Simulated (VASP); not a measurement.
# TiGa3Se2 (I4/mmm) in VASP: single point with PBE

Aim: the single point of TiGa3Se2 with PBE.

Program: VASP 6.6.1. These are calculated values, not measurements. Logs are shortened: lines on timing, memory, paths and dates and some standing lists are left out, and cuts for length are marked.

## Step 1: The cell of the first run

Symmetry: I4/mmm, No. 139, tetragonal system. The conventional cell has a = 5.426 Å, b = 5.426 Å, c = 10.075 Å, α = 90.00°, β = 90.00°, γ = 90.00°. Within 3.5 Å of Ti (site symmetry 4/mmm) lie 2 Ga at 2.62 Å. Within 3.2 Å of Ga (site symmetry 4mm) lie 1 Ga at 2.42 Å and 1 Ti at 2.62 Å and 4 Se at 2.72 Å. Within 3.2 Å of Ga (site symmetry 4/mmm) lie 2 Ga at 2.42 Å. Within 3.9 Å of Se (site symmetry -4m2) lie 8 Ga at 2.72 to 3.70 Å and 4 Ti at 3.70 Å and 4 Se at 3.84 Å.

The cell was generated, and may not be a known phase.

## Step 2: Single point, PBE, collinear spin

The input, INCAR:

```
SYSTEM = TiGa3Se2
ALGO     = Normal         ! electronic algorithm
EDIFF    = 1E-6           ! SCF threshold, eV
ENCUT    = 500            ! plane-wave cutoff, eV
GGA      = PE             ! functional
GGA_COMPAT= .FALSE.      
ISIF     = 2              ! what is computed and relaxed
ISMEAR   = 0              ! smearing method
ISPIN    = 2              ! spin polarisation
LASPH    = .TRUE.         ! aspherical terms in the spheres
LCHARG   = .FALSE.        ! write CHGCAR
LMAXMIX  = 4              ! l up to which the mixer works
LORBIT   = 11             ! projections on sites
LREAL    = .FALSE.        ! projectors in reciprocal space
LWAVE    = .FALSE.        ! write WAVECAR
MAGMOM   = 1 0 0 0 0 0    ! initial moments
NBANDS   = 44             ! bands
NELM     = 200            ! most SCF steps
PREC     = Accurate       ! precision mode
SIGMA    = 0.2            ! smearing width, eV
```

The input, KPOINTS:

```
k-points
0
G
  4 4 4
  0 0 0
```

The input, POSCAR:

```
TiGa3Se2
1.0
   -2.7132080977      2.7132080977      5.0374836413
    2.7132080977     -2.7132080977      5.0374836413
    2.7132080977      2.7132080977     -5.0374836413
Ti Ga Se
1 3 2
Direct
    0.5000000000      0.5000000000      0.0000000000
    0.2401070946      0.2401070946      0.0000000000
    0.7598929054      0.7598929054      0.0000000000
    0.0000000000      0.0000000000      0.0000000000
    0.2500000000      0.7500000000      0.5000000000
    0.7500000000      0.2500000000      0.5000000000
```

Potentials or basis: VASP PAW PBE potentials, release 64 (Ti_sv, Ga_d, Se).

Run with:

```
$ cat potpaw_PBE.64/Ti_sv/POTCAR potpaw_PBE.64/Ga_d/POTCAR potpaw_PBE.64/Se/POTCAR > POTCAR
$ mpirun -np 1 vasp_std > vasp.out
```

OUTCAR:

```text
SYSTEM = TiGa3Se2
   EDIFF = 1E-6
   ENCUT = 500
   GGA = PE
   ISIF = 2
   ISMEAR = 0
   ISPIN = 2
   LASPH = .TRUE.
   LORBIT = 11
   LREAL = .FALSE.
   NELM = 200
   PREC = Accurate

 ion  position               nearest neighbor table
   1  0.500  0.500  0.000-   2 2.62   3 2.62
   2  0.240  0.240  0.000-   4 2.42   1 2.62   6 2.72   5 2.72   5 2.72   6 2.72
   3  0.760  0.760  0.000-   4 2.42   1 2.62   5 2.72   6 2.72   6 2.72   5 2.72
   4  0.000  0.000  0.000-   2 2.42   3 2.42
   5  0.250  0.750  0.500-   3 2.72   2 2.72   3 2.72   2 2.72
   6  0.750  0.250  0.500-   3 2.72   2 2.72   3 2.72   2 2.72

  LATTYP: Found a body centered tetragonal cell.
 ALAT       =     5.4264161954
 C/A-ratio  =     1.8566521475

  Lattice vectors:

 A1 = (  -2.7132080977,   2.7132080977,   5.0374836413)
 A2 = (   2.7132080977,  -2.7132080977,   5.0374836413)
 A3 = (   2.7132080977,   2.7132080977,  -5.0374836413)

Analysis of symmetry for initial positions (statically):
=====================================================================
 Subroutine PRICEL returns:
 Original cell was already a primitive cell.

 Routine SETGRP: Setting up the symmetry group for a
 body centered tetragonal supercell.

 Subroutine GETGRP returns: Found 16 space group operations
 (whereof 16 operations were pure point group operations)
 out of a pool of 16 trial point group operations.

The static configuration has the point symmetry D_4h.

Analysis of symmetry for dynamics (positions and initial velocities):
=====================================================================
 Subroutine PRICEL returns:
 Original cell was already a primitive cell.

 Routine SETGRP: Setting up the symmetry group for a
 body centered tetragonal supercell.

 Subroutine GETGRP returns: Found 16 space group operations
 (whereof 16 operations were pure point group operations)
 out of a pool of 16 trial point group operations.

The dynamic configuration has the point symmetry D_4h.

Analysis of structural, dynamic, and magnetic symmetry:
=====================================================================
 Subroutine PRICEL returns:
 Original cell was already a primitive cell.

 Routine SETGRP: Setting up the symmetry group for a
 body centered tetragonal supercell.

 Subroutine GETGRP returns: Found 16 space group operations
 (whereof 16 operations were pure point group operations)
 out of a pool of 16 trial point group operations.

[... 129 lines left out ...]
  energy-cutoff  :      500.00
  volume of cell :      148.33
 maximum number of plane-waves:      3794
 NGX is ok and might be reduce to    48

 number of electron      62.9999971 magnetization       0.0002226

 number of electron      62.9999971 magnetization      -0.0003401

 Free energy of the ion-electron system (eV)
  ---------------------------------------------------
  ext. energy  EPLUGINS =         0.00000000
  ---------------------------------------------------
  free energy    TOTEN  =       -21.34957380 eV

  energy without entropy =      -21.21015331  energy(sigma->0) =      -21.27986356

 E-fermi :   4.0276     XC(G=0):  -9.4912

 val. band max:        4.0237430764   @ k =   0.5000  -0.0000   0.0000
 cond. band min:       4.0482946281   @ k =  -0.2500   0.2500   0.2500
 fundamental gap:      0.0245515517
 Fermi energy:         4.0276249318

 spin component 1

 k-point     1 :       0.0000    0.0000    0.0000
  band No.  band energies     occupation
      1     -53.8121      1.00000
      2     -30.1479      1.00000
      3     -30.1479      1.00000
      4     -29.9592      1.00000
      5     -11.3104      1.00000
      6     -11.1156      1.00000
[... 587 lines left out ...]
     42       9.5033      0.00000
     43       9.5034      0.00000
 Fermi energy:         4.0276249318

 spin component 2

 k-point     1 :       0.0000    0.0000    0.0000
  band No.  band energies     occupation
      1     -53.8125      1.00000
      2     -30.1482      1.00000
      3     -30.1482      1.00000
      4     -29.9596      1.00000
      5     -11.3104      1.00000
      6     -11.1156      1.00000
[... 587 lines left out ...]
     42       9.5032      0.00000
     43       9.5267      0.00000
 [bands above 43 left out]

------------------------ aborting loop because EDIFF is reached ----------------------------------------

  FORCE on cell =-STRESS in cart. coord.  units (eV):
  Direction    XX          YY          ZZ          XY          YZ          ZX
  --------------------------------------------------------------------------------------
  -------------------------------------------------------------------------------------
  Total       -0.7062806     -0.7062806     -0.6836177      0.0000000     -0.0000000     -0.0000000
  in kB       -7.6286552     -7.6286552     -7.3838698      0.0000000     -0.0000000     -0.0000000
  external PRESSURE =      -7.5470600 kB  Pullay stress =       0.0000000 kB

 VOLUME and BASIS-vectors are now :
 -----------------------------------------------------------------------------
  energy-cutoff  :      500.00
  volume of cell :      148.33
      direct lattice vectors                 reciprocal lattice vectors
    -2.713208098  2.713208098  5.037483641     0.000000000  0.184283690  0.099255905
     2.713208098 -2.713208098  5.037483641     0.184283690  0.000000000  0.099255905
     2.713208098  2.713208098 -5.037483641     0.184283690  0.184283690  0.000000000

 POSITION                                       TOTAL-FORCE (eV/Angst)
 -----------------------------------------------------------------------------------
      0.00000      0.00000      5.03748         0.000000      0.000000      0.000000
      0.00000      0.00000      2.41907         0.000000      0.000000      0.076148
      0.00000      0.00000      7.65590        -0.000000     -0.000000     -0.076148
      0.00000      0.00000      0.00000         0.000000      0.000000      0.000000
      2.71321      0.00000      2.51874         0.000000      0.000000      0.000000
      0.00000      2.71321      2.51874         0.000000      0.000000      0.000000
 -----------------------------------------------------------------------------------
    total drift:                                0.000000     -0.000000      0.000000

  FREE ENERGIE OF THE ION-ELECTRON SYSTEM (eV)
  ---------------------------------------------------
  free  energy   TOTEN  =       -21.3495737974 eV

  energy  without entropy=      -21.2101533126  energy(sigma->0) =      -21.27986356

 total charge

# of ion       s       p       d       tot
------------------------------------------
    1        2.150   5.992   1.908  10.049
    2        0.984   0.657   9.983  11.624
    3        0.984   0.657   9.983  11.624
    4        1.066   0.556   9.929  11.551
    5        1.498   2.222   0.032   3.752
    6        1.498   2.222   0.032   3.752
--------------------------------------------------
tot          8.181  12.306  31.866  52.353

 magnetization (x)

# of ion       s       p       d       tot
------------------------------------------
    1       -0.000  -0.000  -0.000  -0.000
    2        0.000  -0.000  -0.000   0.000
    3        0.000  -0.000  -0.000   0.000
    4        0.000   0.000   0.000   0.000
    5       -0.000   0.000  -0.000   0.000
    6       -0.000   0.000  -0.000   0.000
--------------------------------------------------
tot         -0.000   0.000  -0.000  -0.000
```

stdout:

```text
POSCAR found type information on POSCAR TiGaSe
 POSCAR found :  3 types and       6 ions
 scaLAPACK will be used
 LDA part: xc-table for (Slater+PW92), standard interpolation
 POSCAR, INCAR and KPOINTS ok, starting setup
 FFT: planning ... GRIDC
 FFT: planning ... GRID_SOFT
 FFT: planning ... GRID
 WAVECAR not read
 entering main loop
```

Wall time 10 min (1 thread of Oxide Virtual Turin-like, shared host); peak memory 0.44 GiB.

What came out:

```
Free energy                                           : -21.3496 eV
Pressure                                              : -0.8 GPa
Largest force                                         : 0.076 eV/Å
Net moment                                            : 0.00 μB per cell
Valence electrons inside the program's atomic spheres : Ti 10.05; Ga 11.62, 11.55 (each value once); Se 3.75
```

Forces in eV/Å, atoms in the order of the input:
```
Ti   0.000  0.000  0.000
Ga   0.000  0.000  0.076
Ga   0.000  0.000 -0.076
Ga   0.000  0.000  0.000
Se   0.000  0.000  0.000
Se   0.000  0.000  0.000
```
